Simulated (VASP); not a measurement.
# CdS (P6_3/mmc) in VASP: vibrations by perturbation theory with PBEsol

Aim: the vibrations by perturbation theory of CdS with PBEsol.

All numbers are computed with VASP 6.6.1; they aren't measurements. Logs are shortened: lines on timing, memory, paths and dates and some standing lists are left out, and cuts for length are marked.

## (1) The cell of the first run

It takes space group P6_3/mmc (No. 194, hexagonal). The conventional cell has a = 4.373 Å, b = 4.373 Å, c = 5.674 Å, α = 90.00°, β = 90.00°, γ = 120.00°. Within 3.3 Å of Cd (site symmetry -6m2) lie 5 S at 2.52 to 2.84 Å. Within 3.3 Å of S (site symmetry -6m2) lie 5 Cd at 2.52 to 2.84 Å.

## (2) Vibrations by perturbation theory, PBEsol

Input file INCAR:

```
  PREC = Accurate
  ENCUT = 630
  EDIFF = 1E-8
  ISMEAR = 0
  SIGMA = 0.01
  LREAL = False
  LASPH = True
  NELM = 120
  ALGO = Normal
  ISIF = 2
  LWAVE = False
  LCHARG = False
  GGA = PS
  NBANDS = 34
  IBRION = 8
  NSW = 1
  LEPSILON = True
  GGA_COMPAT = False
```

Input file KPOINTS:

```
regular mesh
0
Gamma
  6 6 4
```

Input file POSCAR:

```
CdS
1.0
    4.3733579087      0.0000000000      0.0000000000
   -2.1866789543      3.7874390488      0.0000000000
    0.0000000000      0.0000000000      5.6739198873
Cd S
2 2
Direct
    0.3333333333      0.6666666667      0.2500000000
    0.6666666667      0.3333333333      0.7500000000
    0.6666666667      0.3333333333      0.2500000000
    0.3333333333      0.6666666667      0.7500000000
```

Potentials or basis: VASP PAW PBE potentials, release 64 (Cd_sv_GW, S).

Run with:

```
> cat potpaw_PBE.64/Cd_sv_GW/POTCAR potpaw_PBE.64/S/POTCAR > POTCAR
> mpirun -np 1 vasp_std > vasp.out
```

OUTCAR:

```text
PREC = Accurate
   ENCUT = 630
   EDIFF = 1E-8
   ISMEAR = 0
   LREAL = False
   LASPH = True
   NELM = 120
   ISIF = 2
   GGA = PS
   IBRION = 8
   NSW = 1
   LEPSILON = True

 ion  position               nearest neighbor table
   1  0.333  0.667  0.250-   3 2.52   3 2.52   3 2.52
   2  0.667  0.333  0.750-   4 2.52   4 2.52   4 2.52
   3  0.667  0.333  0.250-   1 2.52   1 2.52   1 2.52
   4  0.333  0.667  0.750-   2 2.52   2 2.52   2 2.52

  LATTYP: Found a hexagonal cell.
 ALAT       =     4.3733579087
 C/A-ratio  =     1.2973829277

  Lattice vectors:

 A1 = (   4.3733579087,   0.0000000000,   0.0000000000)
 A2 = (  -2.1866789543,   3.7874390488,   0.0000000000)
 A3 = (   0.0000000000,   0.0000000000,   5.6739198873)

Analysis of symmetry for initial positions (statically):
=====================================================================
 Subroutine PRICEL returns:
 Original cell was already a primitive cell.

 Routine SETGRP: Setting up the symmetry group for a
 hexagonal supercell.

 Subroutine GETGRP returns: Found 24 space group operations
 (whereof 12 operations were pure point group operations)
 out of a pool of 24 trial point group operations.

The static configuration has the point symmetry D_3d.
 The point group associated with its full space group is D_6h.

Analysis of symmetry for dynamics (positions and initial velocities):
=====================================================================
 Subroutine PRICEL returns:
 Original cell was already a primitive cell.

 Routine SETGRP: Setting up the symmetry group for a
 hexagonal supercell.

 Subroutine GETGRP returns: Found 24 space group operations
 (whereof 12 operations were pure point group operations)
 out of a pool of 24 trial point group operations.

The dynamic configuration has the point symmetry D_3d.
 The point group associated with its full space group is D_6h.

 Subroutine INISYM returns: Found 24 space group operations
 (whereof 12 operations are pure point group operations),
 and found     1 'primitive' translations

----------------------------------------------------------------------------------------

                                     Primitive cell

  volume of cell :      93.9818

  direct lattice vectors                    reciprocal lattice vectors
     4.373357909  0.000000000  0.000000000     0.228657252  0.132015326  0.000000000
    -2.186678954  3.787439049  0.000000000     0.000000000  0.264030652  0.000000000
     0.000000000  0.000000000  5.673919887     0.000000000  0.000000000  0.176244998

  length of vectors
     4.373357909  4.373357909  5.673919887     0.264030652  0.264030652  0.176244998

  position of ions in fractional coordinates (direct lattice)
     0.333333333  0.666666667  0.250000000
     0.666666667  0.333333333  0.750000000
     0.666666667  0.333333333  0.250000000
     0.333333333  0.666666667  0.750000000

  ion indices of the primitive-cell ions
   primitive index   ion index
                 1           1
                 2           2
                 3           3
                 4           4

[... 961 lines left out ...]

[... ionic steps 4 to 9 ...]

--------------------------------------- Ionic step       10  -------------------------------------------

------------------------ aborting loop because EDIFF is reached ----------------------------------------

[... ionic steps 11 to 11 ...]

--------------------------------------- Ionic step       12  -------------------------------------------

 Free energy of the ion-electron system (eV)
  ---------------------------------------------------
  ---------------------------------------------------
  free energy    TOTEN  =        -0.11799525 eV

  energy without entropy =       -0.11799525

------------------------ aborting loop because EDIFF is reached ----------------------------------------

 INTERNAL STRAIN TENSOR  FOR ION    3  DIRECTION 3   (eV/Angst):
 -----------------------------------------------------------------------------
    -0.00680 -0.00000  0.00000
    -0.00000 -0.00680 -0.00000
    -0.00000  0.00000 -0.00915

 MACROSCOPIC STATIC DIELECTRIC TENSOR (including local field effects in DFT)
 ------------------------------------------------------
           7.512205     0.000000     0.000000
           0.000000     7.512205     0.000000
           0.000000     0.000000     7.586739
 ------------------------------------------------------

 PIEZOELECTRIC TENSOR (including local field effects)  for field in x, y, z        (e  Angst)
          XX          YY          ZZ          XY          YZ          ZX
  --------------------------------------------------------------------------------
  x     0.00000     0.00000     0.00000     0.00000     0.00000     0.00000
  y     0.00000     0.00000     0.00000     0.00000     0.00000     0.00000
  z     0.00000     0.00000     0.00000     0.00000     0.00000     0.00000

 PIEZOELECTRIC TENSOR (including local field effects)  for field in x, y, z        (C/m^2)
          XX          YY          ZZ          XY          YZ          ZX
  --------------------------------------------------------------------------------
  x     0.00000     0.00000     0.00000     0.00000     0.00000     0.00000
  y     0.00000     0.00000     0.00000     0.00000     0.00000     0.00000
  z     0.00000     0.00000     0.00000     0.00000     0.00000     0.00000

 BORN EFFECTIVE CHARGES (including local field effects) (in |e|, cummulative output)
 ---------------------------------------------------------------------------------
 ion    1
    1     2.31935     0.00000     0.00000
    2     0.00000     2.31935     0.00000
    3     0.00000    -0.00000     2.79410
 ion    2
    1     2.31935     0.00000     0.00000
    2     0.00000     2.31935     0.00000
    3    -0.00000    -0.00000     2.79410
 ion    3
    1    -2.31935    -0.00000     0.00000
    2    -0.00000    -2.31935     0.00000
    3    -0.00000    -0.00000    -2.79410
 ion    4
    1    -2.31935    -0.00000     0.00000
    2    -0.00000    -2.31935     0.00000
    3     0.00000     0.00000    -2.79410

 INTERNAL STRAIN TENSOR FOR ION    4 for displacements in x,y,z  (eV/Angst):
          X           Y           Z          XY          YZ          ZX
  --------------------------------------------------------------------------------
  x    -0.00000     0.00000    -0.00000    -7.49159     0.00000     0.00000
  y    -7.49159     7.49159     0.00000     0.00000     0.00000     0.00000
  z     0.00000     0.00000     0.00000     0.00000     0.00000    -0.00000

 SECOND DERIVATIVES (NOT SYMMETRIZED)
 ------------------------------------
               1X          1Y          1Z          2X          2Y          2Z          3X          3Y          3Z          4X          4Y          4Z
  1X    -5.953083   -0.000000    0.000000    0.256081    0.000000    0.000000    5.638264    0.000000    0.000000    0.058738    0.000000    0.000000
  1Y    -0.000000   -5.953083    0.000000    0.000000    0.256081    0.000000    0.000000    5.638264    0.000000    0.000000    0.058738    0.000000
  1Z     0.000000   -0.000000   -0.515553   -0.000000    0.000000    1.087527    0.000000    0.000000   -0.942916   -0.000000    0.000000    0.370942
  2X     0.256081    0.000000    0.000000   -5.953083   -0.000000    0.000000    0.058738    0.000000    0.000000    5.638264    0.000000    0.000000
  2Y     0.000000    0.256081    0.000000   -0.000000   -5.953083    0.000000    0.000000    0.058738    0.000000    0.000000    5.638264    0.000000
  2Z    -0.000000    0.000000    1.087527    0.000000   -0.000000   -0.515553   -0.000000    0.000000    0.370942    0.000000    0.000000   -0.942916
  3X     5.700564    0.000000    0.000000    0.097410    0.000000    0.000000   -6.324606   -0.000000    0.000000    0.526633    0.000000    0.000000
  3Y     0.000000    5.700564    0.000000    0.000000    0.097410    0.000000   -0.000000   -6.324606    0.000000    0.000000    0.526633    0.000000
  3Z     0.000000    0.000000   -0.953396    0.000000   -0.000000    0.455558    0.000000    0.000000   -2.161067    0.000000    0.000000    2.658905
  4X     0.097410    0.000000    0.000000    5.700564    0.000000    0.000000    0.526633    0.000000    0.000000   -6.324606   -0.000000    0.000000
  4Y     0.000000    0.097410    0.000000    0.000000    5.700564    0.000000    0.000000    0.526633    0.000000   -0.000000   -6.324606    0.000000
  4Z     0.000000   -0.000000    0.455558    0.000000    0.000000   -0.953396    0.000000    0.000000    2.658905    0.000000    0.000000   -2.161067

 Eigenvectors and eigenvalues of the dynamical matrix
 ----------------------------------------------------

   1 f  =    7.920846 THz    49.768141 2PiTHz  264.210973 cm-1    32.757971 meV
             X         Y         Z           dx          dy          dz
     -0.000000  2.524959  1.418480     0.157576    0.251389    0.000000
      2.186679  1.262480  4.255440    -0.157576   -0.251389   -0.000000
      2.186679  1.262480  1.418480    -0.340893   -0.543843    0.000000
     -0.000000  2.524959  4.255440     0.340893    0.543843   -0.000000
[... 71 lines left out ...]
  12 f/i=    2.245550 THz    14.109209 2PiTHz   74.903496 cm-1     9.286846 meV
             X         Y         Z           dx          dy          dz
     -0.000000  2.524959  1.418480     0.000000    0.000000    0.351633
      2.186679  1.262480  4.255440     0.000000    0.000000    0.351633
      2.186679  1.262480  1.418480     0.000000    0.000000   -0.613477
     -0.000000  2.524959  4.255440     0.000000    0.000000   -0.613477

--------------------------------------------------------------------------------------------------------

 MACROSCOPIC STATIC DIELECTRIC TENSOR IONIC CONTRIBUTION
 ------------------------------------------------------
           3.604055     0.000000    -0.000000
           0.000000     3.604055    -0.000000
          -0.000000    -0.000000    56.068339
 ------------------------------------------------------

 ELASTIC MODULI CONTR FROM IONIC RELAXATION (kBar)
 Direction    XX          YY          ZZ          XY          YZ          ZX
 --------------------------------------------------------------------------------
 XX        -288.1955    288.1955      0.0000     -0.0000      0.0000     -0.0000
 YY         288.1955   -288.1955     -0.0000     -0.0000     -0.0000      0.0000
 ZZ           0.0000     -0.0000     -0.0000     -0.0000      0.0000     -0.0000
 XY          -0.0000     -0.0000     -0.0000   -288.1955      0.0000     -0.0000
 YZ           0.0000     -0.0000      0.0000      0.0000     -0.0000      0.0000
 ZX          -0.0000      0.0000     -0.0000     -0.0000      0.0000     -0.0000
 --------------------------------------------------------------------------------

 PIEZOELECTRIC TENSOR IONIC CONTR  for field in x, y, z        (C/m^2)
          XX          YY          ZZ          XY          YZ          ZX
  --------------------------------------------------------------------------------
  x    -0.00000     0.00000     0.00000     0.00000    -0.00000     0.00000
  y    -0.00000     0.00000    -0.00000     0.00000    -0.00000     0.00000
  z     0.00000    -0.00000    -0.00000    -0.00000     0.00000     0.00000
```

It took 48 min on 1 thread of Intel Xeon Platinum 8488C (Sapphire Rapids), shared host; peak memory 0.77 GiB.

Results:

| Item | Value |
| --- | --- |
| Electronic dielectric tensor (diagonal) | 7.51, 7.51, 7.59 |
| Born charges (mean of the diagonal) | Cd +2.48; S -2.48 e |
| Highest phonon frequency at Γ, LO-TO splitting left out | 264 cm⁻¹ |
| Most unstable mode | 75i cm⁻¹ |

Phonon frequencies in cm⁻¹ (negative: imaginary):
| q point | frequencies |
| --- | --- |
| (0.000, 0.000, 0.000) | -75 -1 -1 2 54 58 58 205 251 251 264 264 |

Electronic dielectric tensor:
```
7.51 0.00 0.00
0.00 7.51 0.00
0.00 0.00 7.59
```

Born effective charge tensors (e):
atom 1, Cd
```
2.32 0.00 0.00
0.00 2.32 0.00
0.00 0.00 2.79
```
atom 2, Cd
```
2.32 0.00 0.00
0.00 2.32 0.00
0.00 0.00 2.79
```
atom 3, S
```
-2.32  0.00  0.00
 0.00 -2.32  0.00
 0.00  0.00 -2.79
```
atom 4, S
```
-2.32  0.00  0.00
 0.00 -2.32  0.00
 0.00  0.00 -2.79
```

Caveat: some modes are imaginary.
